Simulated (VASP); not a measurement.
# AcTe (F-43m) in VASP: notebook

The runs below take AcTe through single point, with PBEsol.

Everything below comes from runs of VASP 6.6.1. Logs are shortened: lines on timing, memory, paths and dates and some standing lists are left out, and cuts for length are marked.

### 1 The cell of the first run

The structure is cubic, space group F-43m (No. 216). Conventional cell: a = 7.371 Å, b = 7.371 Å, c = 7.371 Å, α = 90.00°, β = 90.00°, γ = 90.00°. Ac (site symmetry -43m) has 4 Te at 3.19 Å within 4.2 Å. Within 4.2 Å of Te (site symmetry -43m) lie 4 Ac at 3.19 Å.

### 2 Single point, PBEsol

Contents of INCAR:

```
ALGO = Normal
EDIFF = 1E-7
ENCUT = 520
GGA = PS
ISIF = 2
ISMEAR = 0
LASPH = T
LCHARG = T
LELF = T
LREAL = F
LVHAR = T
LWAVE = F
NBANDS = 16
NELM = 60
PREC = Accurate
SIGMA = 0.05
```

Contents of KPOINTS:

```
k-points
0
Gamma
  8 8 8
```

Contents of POSCAR:

```
AcTe
1.0
    0.0000000000      3.6854865304      3.6854865304
    3.6854865304      0.0000000000      3.6854865304
    3.6854865304      3.6854865304      0.0000000000
Ac Te
1 1
Direct
    0.0000000000      0.0000000000      0.0000000000
    0.2500000000      0.2500000000      0.2500000000
```

Potentials or basis: VASP PAW PBE potentials, release 64 (Ac, Te).

On the command line:

```bash
$ cat potpaw_PBE.64/Ac/POTCAR potpaw_PBE.64/Te/POTCAR > POTCAR
$ mpirun -np 1 vasp_std > vasp.out
```

OUTCAR:

```text
EDIFF = 1E-7
   ENCUT = 520
   GGA = PS
   ISIF = 2
   ISMEAR = 0
   LASPH = T
   LREAL = F
   NELM = 60
   PREC = Accurate

 ion  position               nearest neighbor table
   1  0.000  0.000  0.000-   2 3.19   2 3.19   2 3.19   2 3.19
   2  0.250  0.250  0.250-   1 3.19   1 3.19   1 3.19   1 3.19

  LATTYP: Found a face centered cubic cell.
 ALAT       =     7.3709730608

  Lattice vectors:

 A1 = (   0.0000000000,   3.6854865304,   3.6854865304)
 A2 = (   3.6854865304,   0.0000000000,   3.6854865304)
 A3 = (   3.6854865304,   3.6854865304,   0.0000000000)

Analysis of symmetry for initial positions (statically):
=====================================================================
 Subroutine PRICEL returns:
 Original cell was already a primitive cell.

 Routine SETGRP: Setting up the symmetry group for a
 face centered cubic supercell.

 Subroutine GETGRP returns: Found 24 space group operations
 (whereof 24 operations were pure point group operations)
 out of a pool of 48 trial point group operations.

The static configuration has the point symmetry T_d .

Analysis of symmetry for dynamics (positions and initial velocities):
=====================================================================
 Subroutine PRICEL returns:
 Original cell was already a primitive cell.

 Routine SETGRP: Setting up the symmetry group for a
 face centered cubic supercell.

 Subroutine GETGRP returns: Found 24 space group operations
 (whereof 24 operations were pure point group operations)
 out of a pool of 48 trial point group operations.

The dynamic configuration has the point symmetry T_d .

 Subroutine INISYM returns: Found 24 space group operations
 (whereof 24 operations are pure point group operations),
 and found     1 'primitive' translations

----------------------------------------------------------------------------------------

                                     Primitive cell

  volume of cell :     100.1185

  direct lattice vectors                    reciprocal lattice vectors
     0.000000000  3.685486530  3.685486530    -0.135667298  0.135667298  0.135667298
     3.685486530  0.000000000  3.685486530     0.135667298 -0.135667298  0.135667298
     3.685486530  3.685486530  0.000000000     0.135667298  0.135667298 -0.135667298

  length of vectors
     5.212065035  5.212065035  5.212065035     0.234982653  0.234982653  0.234982653

  position of ions in fractional coordinates (direct lattice)
     0.000000000  0.000000000  0.000000000
     0.250000000  0.250000000  0.250000000

  ion indices of the primitive-cell ions
   primitive index   ion index
                 1           1
                 2           2

----------------------------------------------------------------------------------------

 KPOINTS: k-points

Automatic generation of k-mesh.
 Grid dimensions read from file:
 generate k-points for:    8    8    8

 Generating k-lattice:

  Cartesian coordinates                     Fractional coordinates (reciprocal lattice)
    -0.016958412  0.016958412  0.016958412     0.125000000  0.000000000  0.000000000
     0.016958412 -0.016958412  0.016958412     0.000000000  0.125000000  0.000000000
     0.016958412  0.016958412 -0.016958412     0.000000000  0.000000000  0.125000000

  Length of vectors
     0.029372832  0.029372832  0.029372832

  Shift w.r.t. Gamma in fractional coordinates (k-lattice)
     0.000000000  0.000000000  0.000000000

 Subroutine IBZKPT returns following result:
 ===========================================

 Found     29 irreducible k-points:

 Following reciprocal coordinates:
            Coordinates               Weight
  0.000000  0.000000  0.000000      1.000000
  0.125000  0.000000  0.000000      8.000000
  0.250000  0.000000  0.000000      8.000000
  0.375000  0.000000  0.000000      8.000000
  0.500000  0.000000  0.000000      4.000000
  0.125000  0.125000  0.000000      6.000000
[... 16 lines left out ...]
  0.500000  0.250000  0.125000     48.000000
 -0.375000  0.250000  0.125000     24.000000
 [... further k-points ...]
   k-points           NKPTS =     29   k-points in BZ     NKDIM =     29   number of bands    NBANDS=     16
   number of dos      NEDOS =    301   number of ions     NIONS =      2
   total plane-waves  NPLWV =  64000
   dimension x,y,z NGX =    40 NGY =   40 NGZ =   40
   dimension x,y,z NGXF=    80 NGYF=   80 NGZF=   80
   ions per type =               1   1
   NGX,Y,Z   is equivalent  to a cutoff of  12.76, 12.76, 12.76 a.u.
   NGXF,Y,Z  is equivalent  to a cutoff of  25.52, 25.52, 25.52 a.u.
 SYSTEM =  unknown system
   PREC   = accura    normal or accurate (medium, high low for compatibility)
   ISTART =      0    job   : 0-new  1-cont  2-samecut
   ICHARG =      2    charge: 1-file 2-atom 10-const
   ISPIN  =      1    spin polarized calculation?
   LNONCOLLINEAR =      F non collinear calculations
   LSORBIT =      F    spin-orbit coupling
   LASPH  =      T    aspherical Exc in radial PAW
   ENCUT  =  520.0 eV  38.22 Ry    6.18 a.u.   9.69  9.69  9.69*2*pi/ulx,y,z
   NELM   =     60;   NELMIN=  2; NELMDL= -5     # of ELM steps
   EDIFF  = 0.1E-06   stopping-criterion for ELM
   LREAL  =      F    real-space projection
   EDIFFG = 0.1E-05   stopping-criterion for IOM
   NSW    =      0    number of steps for IOM
   IBRION =     -1    ionic relax: 0-MD 1-quasi-New 2-CG
   NFREE  =      0    steps in history (QN), initial steepest desc. (CG)
   ISIF   =      2    stress and relaxation
   ISYM   =      2    0-nonsym 1-usesym 2-fastsym
   POTIM  = 0.5000    time-step for ionic-motion
   TEBEG  =    0.0;   TEEND  =   0.0 temperature during run
   PSTRESS=    0.0 pullay stress
   NELECT =      17.0000    total number of electrons
   NUPDOWN=      -1.0000    fix difference up-down
   EMIN   =  10.00;   EMAX   =-10.00  energy-range for DOS
   EFERMI =   0.00;   METHOD = LEGACY
   ISMEAR =     0;   SIGMA  =   0.05  broadening in eV -4-tet -1-fermi 0-gaus
   EFERMI_NEDOS =   21; number of points for ismear=-14 and -15
   IALGO  =     38    algorithm
   IMIX   =      4    mixing-type and parameters
     AMIX     =   0.40;   BMIX     =  1.00
     AMIX_MAG =   1.60;   BMIX_MAG =  1.00
  volume/ion in A,a.u.               =      50.06       337.82
  Fermi-wavevector in a.u.,A,eV,Ry     =   0.906539  1.713110 11.181435  0.821812
  Thomas-Fermi vector in A             =   2.030238
   LORBIT       =      0    0 simple, 1 ext, 2 COOP (PROOUT), +10 PAW based schemes
   GGA     = PS    functional components
   LHFCALC =     F    Hartree Fock is set to
   AEXX    =    0.0000 exact exchange contribution
   IVDW    =     0    specifies the selected vdW correction
   LEPSILON=     F    determine dielectric tensor
   LRPA    =     F    only Hartree local field effects (RPA)
 non-spin polarized calculation
 Gauss-broadening in eV      SIGMA  =   0.05
  energy-cutoff  :      520.00
  volume of cell :      100.12
 maximum number of plane-waves:      2733
   NGX = 19   NGY = 19   NGZ = 19

 number of electron      16.9999999 magnetization

 Free energy of the ion-electron system (eV)
  ---------------------------------------------------
  ext. energy  EPLUGINS =         0.00000000
  ---------------------------------------------------
  free energy    TOTEN  =        -9.80351539 eV

  energy without entropy =       -9.80224256  energy(sigma->0) =       -9.80287898

 E-fermi :   4.7131     XC(G=0):  -8.1281

 val. band max:        4.6506824091   @ k =  -0.3750   0.2500   0.0000
 cond. band min:       4.7416547224   @ k =  -0.3750   0.2500   0.1250
 fundamental gap:      0.0909723133
 Fermi energy:         4.7131004613

 k-point     1 :       0.0000    0.0000    0.0000
  band No.  band energies     occupation
      1     -31.8203      2.00000
      2     -11.5368      2.00000
      3     -11.5368      2.00000
      4     -11.5368      2.00000
      5      -7.3817      2.00000
      6       0.9226      2.00000
[... 8 lines left out ...]
     15       8.9121      0.00000
     16       8.9121      0.00000

 k-point     2 :       0.1250    0.0000    0.0000
  band No.  band energies     occupation
      1     -31.8198      2.00000
      2     -11.5828      2.00000
      3     -11.5409      2.00000
      4     -11.5409      2.00000
      5      -7.3018      2.00000
      6       0.8088      2.00000
[... 8 lines left out ...]
     15       8.8181      0.00000
     16       8.8185      0.00000

 k-point     3 :       0.2500    0.0000    0.0000
  band No.  band energies     occupation
      1     -31.8186      2.00000
      2     -11.6876      2.00000
      3     -11.5505      2.00000
      4     -11.5505      2.00000
      5      -7.1167      2.00000
      6       0.6673      2.00000
[... 8 lines left out ...]
     15       8.0884      0.00000
     16       8.4774      0.00000

 k-point     4 :       0.3750    0.0000    0.0000
  band No.  band energies     occupation
      1     -31.8174      2.00000
      2     -11.7851      2.00000
      3     -11.5602      2.00000
      4     -11.5602      2.00000
      5      -6.9424      2.00000
      6       0.6684      2.00000
[... 8 lines left out ...]
     15       7.9283      0.00000
     16       8.6848      0.00000

 k-point     5 :       0.5000    0.0000    0.0000
  band No.  band energies     occupation
      1     -31.8169      2.00000
      2     -11.8236      2.00000
      3     -11.5641      2.00000
      4     -11.5641      2.00000
      5      -6.8733      2.00000
      6       0.7102      2.00000
[... 8 lines left out ...]
     15       8.4973      0.00000
     16       8.8011      0.00000

 k-point     6 :       0.1250    0.1250    0.0000
  band No.  band energies     occupation
      1     -31.8196      2.00000
      2     -11.5892      2.00000
      3     -11.5466      2.00000
      4     -11.5466      2.00000
      5      -7.2750      2.00000
      6       0.7177      2.00000
[... 8 lines left out ...]
     15       8.8151      0.00000
     16       8.8225      0.00000

 k-point     7 :       0.2500    0.1250    0.0000
  band No.  band energies     occupation
      1     -31.8187      2.00000
      2     -11.6690      2.00000
      3     -11.5574      2.00000
      4     -11.5561      2.00000
      5      -7.1248      2.00000
      6       0.5784      2.00000
[... 8 lines left out ...]
     15       8.2349      0.00000
     16       8.3550      0.00000

 k-point     8 :       0.3750    0.1250    0.0000
  band No.  band energies     occupation
      1     -31.8175      2.00000
      2     -11.7636      2.00000
      3     -11.5700      2.00000
      4     -11.5670      2.00000
      5      -6.9472      2.00000
      6       0.5801      2.00000
[... 8 lines left out ...]
     15       8.2418      0.00000
     16       8.5107      0.00000

 k-point     9 :       0.5000    0.1250    0.0000
  band No.  band energies     occupation
      1     -31.8168      2.00000
      2     -11.8177      2.00000
      3     -11.5821      2.00000
      4     -11.5698      2.00000
      5      -6.8437      2.00000
      6       0.6858      2.00000
[... 8 lines left out ...]
     15       8.4427      0.00000
     16       8.7651      0.00000
[... 172 lines left out ...]
 k-point    19 :       0.5000    0.3750    0.0000
  band No.  band energies     occupation
      1     -31.8160      2.00000
      2     -11.8405      2.00000
      3     -11.6091      2.00000
      4     -11.5970      2.00000
      5      -6.7178      2.00000
      6       0.2703      2.00000
[... 8 lines left out ...]
     15       8.0613      0.00000
     16       8.5821      0.00000

 k-point    20 :      -0.3750    0.3750    0.0000
  band No.  band energies     occupation
      1     -31.8159      2.00000
      2     -11.8352      2.00000
      3     -11.6289      2.00000
      4     -11.5903      2.00000
      5      -6.7067      2.00000
      6       0.4749      2.00000
[... 8 lines left out ...]
     15       8.1320      0.00000
     16       8.3167      0.00000

 k-point    21 :       0.5000    0.5000    0.0000
  band No.  band energies     occupation
      1     -31.8158      2.00000
      2     -11.8557      2.00000
      3     -11.6026      2.00000
      4     -11.6026      2.00000
      5      -6.6952      2.00000
      6       0.1774      2.00000
[... 8 lines left out ...]
     15       8.3149      0.00000
     16       8.7048      0.00000

 k-point    22 :       0.3750    0.2500    0.1250
  band No.  band energies     occupation
      1     -31.8177      2.00000
      2     -11.7339      2.00000
      3     -11.5826      2.00000
      4     -11.5625      2.00000
      5      -6.9783      2.00000
      6       0.5045      2.00000
[... 8 lines left out ...]
     15       8.1540      0.00000
     16       8.3159      0.00000

 k-point    23 :       0.5000    0.2500    0.1250
  band No.  band energies     occupation
      1     -31.8168      2.00000
      2     -11.7958      2.00000
      3     -11.6031      2.00000
      4     -11.5731      2.00000
      5      -6.8365      2.00000
      6       0.5886      2.00000
[... 8 lines left out ...]
     15       8.1743      0.00000
     16       8.5442      0.00000

 k-point    24 :      -0.3750    0.2500    0.1250
  band No.  band energies     occupation
      1     -31.8164      2.00000
      2     -11.8207      2.00000
      3     -11.6105      2.00000
      4     -11.5784      2.00000
      5      -6.7791      2.00000
      6       0.6916      2.00000
[... 8 lines left out ...]
     15       8.3979      0.00000
     16       8.5435      0.00000

 [... further k-points ...]
[... 5 lines left out ...]
  --------------------------------------------------------------------------------------
  -------------------------------------------------------------------------------------
  Total        0.0236298      0.0236298      0.0236298      0.0000000     -0.0000000     -0.0000000
  in kB        0.3781426      0.3781426      0.3781426      0.0000000     -0.0000000     -0.0000000
  external PRESSURE =       0.3781426 kB  Pullay stress =       0.0000000 kB

 VOLUME and BASIS-vectors are now :
 -----------------------------------------------------------------------------
  energy-cutoff  :      520.00
  volume of cell :      100.12
      direct lattice vectors                 reciprocal lattice vectors
     0.000000000  3.685486530  3.685486530    -0.135667298  0.135667298  0.135667298
     3.685486530  0.000000000  3.685486530     0.135667298 -0.135667298  0.135667298
     3.685486530  3.685486530  0.000000000     0.135667298  0.135667298 -0.135667298

 POSITION                                       TOTAL-FORCE (eV/Angst)
 -----------------------------------------------------------------------------------
      0.00000      0.00000      0.00000         0.000000     -0.000000      0.000000
      1.84274      1.84274      1.84274        -0.000000      0.000000     -0.000000
 -----------------------------------------------------------------------------------
    total drift:                                0.000000      0.000000      0.000000

  FREE ENERGIE OF THE ION-ELECTRON SYSTEM (eV)
  ---------------------------------------------------
  free  energy   TOTEN  =        -9.8035153860 eV

  energy  without entropy=       -9.8022425648  energy(sigma->0) =       -9.80287898
```

It took 42 s on 1 thread of AMD EPYC 9R45 (Zen 5), shared host; peak memory 0.25 GiB.

Results:

| Quantity | Value |
| --- | --- |
| Free energy | -9.8035 eV |
| Pressure | 0.0 GPa |
| Band gap on the k mesh | zero (an odd number of electrons rules out a gap without spin polarisation) |

Caveat: the PAW data sets were made with another functional, which shifts forces and pressure a little; spin-orbit coupling is left out, which moves the levels of the heavy elements; an odd number of electrons without spin polarisation forces a metal; a magnetic or distorted state may lie lower.

(Continued in part 2 of 2.)

The gap in the log of VASP goes by the Fermi energy; the results here count the filled bands.